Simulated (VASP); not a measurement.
# Co2Si (Pnma) in VASP: relaxation of cell and atoms with PBE

Aim: the relaxation of cell and atoms of Co2Si with PBE.

Program: VASP 6.6.1. These are calculated values, not measurements. Logs are shortened: lines on timing, memory, paths and dates and some standing lists are left out, and cuts for length are marked.

## (1) The cell of the first run

Symmetry: Pnma, No. 62, orthorhombic system. The conventional cell has a = 4.881 Å, b = 3.713 Å, c = 7.039 Å, α = 90.00°, β = 90.00°, γ = 90.00°. Co (site symmetry m) has 5 Si at 2.29 to 2.60 Å and 8 Co at 2.53 to 2.67 Å within 3.0 Å. Co (site symmetry m) has 6 Si at 2.33 to 3.18 Å and 8 Co at 2.48 to 2.66 Å within 3.2 Å. Si (site symmetry m) has 11 Co at 2.29 to 3.18 Å and 4 Si at 3.09 to 3.18 Å within 3.2 Å.

## (2) Relaxation of cell and atoms, PBE

The input, INCAR:

```
ALGO = Fast
EDIFF = 1E-6
EDIFFG = -0.01
ENCUT = 600
GGA = PE
IBRION = 2
ISIF = 3
ISMEAR = 0
LASPH = T
LCHARG = F
LREAL = F
LWAVE = F
NELM = 80
NSW = 60
PREC = Accurate
SIGMA = 0.1
```

The input, KPOINTS:

```
k-points
0
Gamma
  6 8 6
```

The input, POSCAR:

```
Co2Si
1.0
    4.8809145762      0.0000000000      0.0000000000
    0.0000000000      3.7131275833      0.0000000000
    0.0000000000      0.0000000000      7.0386361024
Co Si
8 4
Direct
    0.8268002730      0.7500000000      0.4352337952
    0.6731997270      0.2500000000      0.9352337952
    0.4638072967      0.7500000000      0.7174559757
    0.0361927033      0.2500000000      0.2174559757
    0.3268002730      0.7500000000      0.0647662048
    0.1731997270      0.2500000000      0.5647662048
    0.9638072967      0.7500000000      0.7825440243
    0.5361927033      0.2500000000      0.2825440243
    0.7022294063      0.2500000000      0.6053462395
    0.7977705937      0.7500000000      0.1053462395
    0.2022294063      0.2500000000      0.8946537605
    0.2977705937      0.7500000000      0.3946537605
```

Potentials or basis: VASP PAW PBE potentials, release 64 (Co, Si).

Command:

```sh
$ cat potpaw_PBE.64/Co/POTCAR potpaw_PBE.64/Si/POTCAR > POTCAR
$ mpirun -np 1 vasp_std > vasp.out
```

OUTCAR:

```text
EDIFF = 1E-6
   EDIFFG = -0.01
   ENCUT = 600
   GGA = PE
   IBRION = 2
   ISIF = 3
   ISMEAR = 0
   LASPH = T
   LREAL = F
   NELM = 80
   NSW = 60
   PREC = Accurate

 ion  position               nearest neighbor table
   1  0.827  0.750  0.435-   9 2.29   9 2.29  12 2.32  10 2.33   7 2.53   8 2.57   8 2.57  12 2.60
                             4 2.62   4 2.62   3 2.66   6 2.67   6 2.67
   2  0.673  0.250  0.935-  10 2.29  10 2.29  11 2.32   9 2.33   8 2.53   7 2.57   7 2.57  11 2.60
                             3 2.62   3 2.62   4 2.66   5 2.67   5 2.67
   3  0.464  0.750  0.717-   9 2.33   9 2.33  12 2.41   7 2.48   7 2.48   5 2.53   6 2.57   6 2.57
                            11 2.58  11 2.58   2 2.62   2 2.62   1 2.66
   4  0.036  0.250  0.217-  10 2.33  10 2.33  11 2.41   8 2.48   8 2.48   6 2.53   5 2.57   5 2.57
                            12 2.58  12 2.58   1 2.62   1 2.62   2 2.66
   5  0.327  0.750  0.065-  11 2.29  11 2.29  10 2.32  12 2.33   3 2.53   4 2.57   4 2.57  10 2.60
                             8 2.62   8 2.62   7 2.66   2 2.67   2 2.67
   6  0.173  0.250  0.565-  12 2.29  12 2.29   9 2.32  11 2.33   4 2.53   3 2.57   3 2.57   9 2.60
                             7 2.62   7 2.62   8 2.66   1 2.67   1 2.67
   7  0.964  0.750  0.783-  11 2.33  11 2.33  10 2.41   3 2.48   3 2.48   1 2.53   2 2.57   2 2.57
                             9 2.58   9 2.58   6 2.62   6 2.62   5 2.66
   8  0.536  0.250  0.283-  12 2.33  12 2.33   9 2.41   4 2.48   4 2.48   2 2.53   1 2.57   1 2.57
                            10 2.58  10 2.58   5 2.62   5 2.62   6 2.66
   9  0.702  0.250  0.605-   1 2.29   1 2.29   6 2.32   2 2.33   3 2.33   3 2.33   8 2.41   7 2.58
                             7 2.58   6 2.60  12 3.09  12 3.09
  10  0.798  0.750  0.105-   2 2.29   2 2.29   5 2.32   1 2.33   4 2.33   4 2.33   7 2.41   8 2.58
                             8 2.58   5 2.60  11 3.09  11 3.09
  11  0.202  0.250  0.895-   5 2.29   5 2.29   2 2.32   6 2.33   7 2.33   7 2.33   4 2.41   3 2.58
                             3 2.58   2 2.60  10 3.09  10 3.09
  12  0.298  0.750  0.395-   6 2.29   6 2.29   1 2.32   5 2.33   8 2.33   8 2.33   3 2.41   4 2.58
                             4 2.58   1 2.60   9 3.09   9 3.09

  LATTYP: Found a simple orthorhombic cell.
 ALAT       =     3.7131275833
 B/A-ratio  =     1.3145022536
 C/A-ratio  =     1.8956084714

  Lattice vectors:

 A1 = (   0.0000000000,  -3.7131275833,   0.0000000000)
 A2 = (   4.8809145762,   0.0000000000,   0.0000000000)
 A3 = (   0.0000000000,   0.0000000000,   7.0386361024)

Analysis of symmetry for initial positions (statically):
=====================================================================
 Subroutine PRICEL returns:
 Original cell was already a primitive cell.

 Routine SETGRP: Setting up the symmetry group for a
 simple orthorhombic supercell.

 Subroutine GETGRP returns: Found  8 space group operations
 (whereof  2 operations were pure point group operations)
 out of a pool of  8 trial point group operations.

The static configuration has the point symmetry S_2 .
 The point group associated with its full space group is D_2h.

Analysis of symmetry for dynamics (positions and initial velocities):
=====================================================================
 Subroutine PRICEL returns:
 Original cell was already a primitive cell.

 Routine SETGRP: Setting up the symmetry group for a
 simple orthorhombic supercell.

 Subroutine GETGRP returns: Found  8 space group operations
 (whereof  2 operations were pure point group operations)
 out of a pool of  8 trial point group operations.

The dynamic configuration has the point symmetry S_2 .
 The point group associated with its full space group is D_2h.

 Subroutine INISYM returns: Found  8 space group operations
 (whereof  2 operations are pure point group operations),
 and found     1 'primitive' translations

----------------------------------------------------------------------------------------

                                     Primitive cell

  volume of cell :     127.5644

  direct lattice vectors                    reciprocal lattice vectors
     4.880914576  0.000000000  0.000000000     0.204879636  0.000000000  0.000000000
     0.000000000  3.713127583  0.000000000     0.000000000  0.269314743  0.000000000
     0.000000000  0.000000000  7.038636102     0.000000000  0.000000000  0.142072979

  length of vectors
[... 60 lines left out ...]
  0.166667  0.000000  0.000000      2.000000
  0.333333  0.000000  0.000000      2.000000
  0.500000  0.000000  0.000000      1.000000
  0.000000  0.125000  0.000000      2.000000
  0.166667  0.125000  0.000000      4.000000
[... 16 lines left out ...]
  0.333333  0.000000  0.166667      4.000000
  0.500000  0.000000  0.166667      2.000000
 [... further k-points ...]
   k-points           NKPTS =     80   k-points in BZ     NKDIM =     80   number of bands    NBANDS=     52
   number of dos      NEDOS =    301   number of ions     NIONS =     12
   total plane-waves  NPLWV =  67200
   dimension x,y,z NGX =    40 NGY =   30 NGZ =   56
   dimension x,y,z NGXF=    80 NGYF=   60 NGZF=  112
   ions per type =               8   4
   NGX,Y,Z   is equivalent  to a cutoff of  13.62, 13.43, 13.23 a.u.
   NGXF,Y,Z  is equivalent  to a cutoff of  27.25, 26.86, 26.45 a.u.
 SYSTEM =  unknown system
   PREC   = accura    normal or accurate (medium, high low for compatibility)
   ISTART =      0    job   : 0-new  1-cont  2-samecut
   ICHARG =      2    charge: 1-file 2-atom 10-const
   ISPIN  =      1    spin polarized calculation?
   LNONCOLLINEAR =      F non collinear calculations
   LSORBIT =      F    spin-orbit coupling
   LASPH  =      T    aspherical Exc in radial PAW
   ENCUT  =  600.0 eV  44.10 Ry    6.64 a.u.   9.75  7.42 14.06*2*pi/ulx,y,z
   NELM   =     80;   NELMIN=  2; NELMDL= -5     # of ELM steps
   EDIFF  = 0.1E-05   stopping-criterion for ELM
   LREAL  =      F    real-space projection
   EDIFFG = -.1E-01   stopping-criterion for IOM
   NSW    =     60    number of steps for IOM
   IBRION =      2    ionic relax: 0-MD 1-quasi-New 2-CG
   NFREE  =      1    steps in history (QN), initial steepest desc. (CG)
   ISIF   =      3    stress and relaxation
   ISYM   =      2    0-nonsym 1-usesym 2-fastsym
   POTIM  = 0.5000    time-step for ionic-motion
   TEBEG  =    0.0;   TEEND  =   0.0 temperature during run
   PSTRESS=    0.0 pullay stress
   NELECT =      88.0000    total number of electrons
   NUPDOWN=      -1.0000    fix difference up-down
   EMIN   =  10.00;   EMAX   =-10.00  energy-range for DOS
   EFERMI =   0.00;   METHOD = LEGACY
   ISMEAR =     0;   SIGMA  =   0.10  broadening in eV -4-tet -1-fermi 0-gaus
   EFERMI_NEDOS =   21; number of points for ismear=-14 and -15
   IALGO  =     68    algorithm
   IMIX   =      4    mixing-type and parameters
     AMIX     =   0.40;   BMIX     =  1.00
     AMIX_MAG =   1.60;   BMIX_MAG =  1.00
  volume/ion in A,a.u.               =      10.63        71.74
  Fermi-wavevector in a.u.,A,eV,Ry     =   1.446525  2.733535 28.469289  2.092434
  Thomas-Fermi vector in A             =   2.564583
   LORBIT       =      0    0 simple, 1 ext, 2 COOP (PROOUT), +10 PAW based schemes
   GGA     = PE    functional components
   LHFCALC =     F    Hartree Fock is set to
   AEXX    =    0.0000 exact exchange contribution
   IVDW    =     0    specifies the selected vdW correction
   LEPSILON=     F    determine dielectric tensor
   LRPA    =     F    only Hartree local field effects (RPA)
 conjugate gradient relaxation of ions
 non-spin polarized calculation
 RMM-DIIS sequential band-by-band and
 Gauss-broadening in eV      SIGMA  =   0.10
  energy-cutoff  :      600.00
  volume of cell :      127.56
 maximum number of plane-waves:      4282
 NGX is ok and might be reduce to    40
   NGX = 19   NGY = 15   NGZ = 29

--------------------------------------- Ionic step        1  -------------------------------------------

 number of electron      88.0000006 magnetization

 Free energy of the ion-electron system (eV)
  ---------------------------------------------------
  ext. energy  EPLUGINS =         0.00000000
  ---------------------------------------------------
  free energy    TOTEN  =       -83.42780609 eV

  energy without entropy =      -83.35528544  energy(sigma->0) =      -83.39154576

------------------------ aborting loop because EDIFF is reached ----------------------------------------

  FORCE on cell =-STRESS in cart. coord.  units (eV):
  Direction    XX          YY          ZZ          XY          YZ          ZX
  --------------------------------------------------------------------------------------
  -------------------------------------------------------------------------------------
  Total       -0.7618483     -0.7856066     -0.1380309      0.0000000      0.0000000      0.0000000
  in kB       -9.5686245     -9.8670228     -1.7336341      0.0000000      0.0000000      0.0000000
  external PRESSURE =      -7.0564272 kB  Pullay stress =       0.0000000 kB
[... 119 lines left out ...]
  FREE ENERGIE OF THE ION-ELECTRON SYSTEM (eV)
  ---------------------------------------------------
  free  energy   TOTEN  =       -83.4294342649 eV

  energy  without entropy=      -83.3574253068  energy(sigma->0) =      -83.39342979

[... ionic steps 4 to 10 ...]

--------------------------------------- Ionic step       11  -------------------------------------------

 number of electron      88.0000017 magnetization

------------------------ aborting loop because EDIFF is reached ----------------------------------------
[... 87 lines left out ...]
--------------------------------------- Ionic step       13  -------------------------------------------

 number of electron      88.0000017 magnetization

 Free energy of the ion-electron system (eV)
  ---------------------------------------------------
  ext. energy  EPLUGINS =         0.00000000
  ---------------------------------------------------
  free energy    TOTEN  =       -83.43095538 eV

  energy without entropy =      -83.35954087  energy(sigma->0) =      -83.39524812

 E-fermi :  11.6401     XC(G=0): -13.1807

 val. band max:       11.6396372869   @ k =   0.1667   0.5000   0.1667
 cond. band min:      11.6430013961   @ k =   0.0000   0.3750   0.1667
 fundamental gap:      0.0033641092
 Fermi energy:        11.6401382848

 k-point     1 :       0.0000    0.0000    0.0000
  band No.  band energies     occupation
      1      -0.7227      2.00000
      2       1.7114      2.00000
      3       2.0486      2.00000
      4       3.9551      2.00000
      5       5.5257      2.00000
      6       5.7682      2.00000
[... 1309 lines left out ...]
     51      15.1852      0.00000
     52      15.1852      0.00000

 [... further k-points ...]

------------------------ aborting loop because EDIFF is reached ----------------------------------------

  FORCE on cell =-STRESS in cart. coord.  units (eV):
  Direction    XX          YY          ZZ          XY          YZ          ZX
  --------------------------------------------------------------------------------------
  -------------------------------------------------------------------------------------
  Total       -0.0343392      0.0595757      0.0827949      0.0000000      0.0000000      0.0000000
  in kB       -0.4326337      0.7505851      1.0431193      0.0000000      0.0000000      0.0000000
  external PRESSURE =       0.4536902 kB  Pullay stress =       0.0000000 kB
[... 27 lines left out ...]
  FREE ENERGIE OF THE ION-ELECTRON SYSTEM (eV)
  ---------------------------------------------------
  free  energy   TOTEN  =       -83.4309553763 eV

  energy  without entropy=      -83.3595408726  energy(sigma->0) =      -83.39524812

 reached required accuracy - stopping structural energy minimisation
```

Run time: 2 h. Hardware: 1 thread of Oxide Virtual Turin-like, shared host; peak memory 0.55 GiB.

Results:

```yaml
Free_energy: -83.4310 eV
Relaxed_volume: 10.60 Å³/atom
Relaxed_cell: a = 4.872 Å, b = 3.702 Å, c = 7.050 Å, α = 90.00°, β = 90.00°, γ = 90.00°
Space_group_after_relaxing_to_0.1_Å: Pnma (No. 62)
Energy_gained_by_relaxing: 0.3 meV/atom
Ionic_steps: 13
Pressure_after_relaxing: 0.0 GPa
Largest_force_after_relaxing: 0.010 eV/Å
Band_gap_on_the_k_mesh: zero (bands 44 and 45 overlap by 0.14 eV)
```

Forces in eV/Å, atoms in the order of the input:
```
Co   0.009  0.000  0.003
Co  -0.009  0.000  0.003
Co  -0.002  0.000 -0.001
Co   0.002  0.000 -0.001
Co   0.009  0.000 -0.003
Co  -0.009  0.000 -0.003
Co  -0.002  0.000  0.001
Co   0.002  0.000  0.001
Si  -0.003  0.000  0.003
Si   0.003  0.000  0.003
Si  -0.003  0.000 -0.003
Si   0.003  0.000 -0.003
```

Step by step:
```csv
step,energy change (eV),largest force (eV/Å),pressure (GPa),volume (Å³)
1,0.0000,0.0498,-0.71,127.56
2,-0.0008,0.0448,0.86,126.70
3,-0.0016,0.0468,0.23,127.07
4,-0.0025,0.0337,0.18,127.15
5,-0.0026,0.0246,0.06,127.20
6,-0.0029,0.0165,-0.17,127.30
7,-0.0029,0.0172,-0.27,127.33
8,-0.0030,0.0156,-0.14,127.28
9,-0.0031,0.0150,-0.10,127.25
10,-0.0031,0.0152,0.01,127.19
11,-0.0031,0.0163,-0.07,127.20
12,-0.0031,0.0151,-0.07,127.20
13,-0.0031,0.0095,0.05,127.17
```

Final structure:
```
Co Si
1.0
     4.87211    0.00000    0.00000
     0.00000    3.70216    0.00000
     0.00000    0.00000    7.05030
Co Si
8 4
Direct
  0.82716 0.75000 0.43503
  0.67284 0.25000 0.93503
  0.46162 0.75000 0.71748
  0.03838 0.25000 0.21748
  0.32715 0.75000 0.06497
  0.17284 0.25000 0.56497
  0.96162 0.75000 0.78252
  0.53838 0.25000 0.28252
  0.70179 0.25000 0.60590
  0.79821 0.75000 0.10590
  0.20179 0.25000 0.89410
  0.29821 0.75000 0.39410
```

Caveat: the run has no spin polarisation.
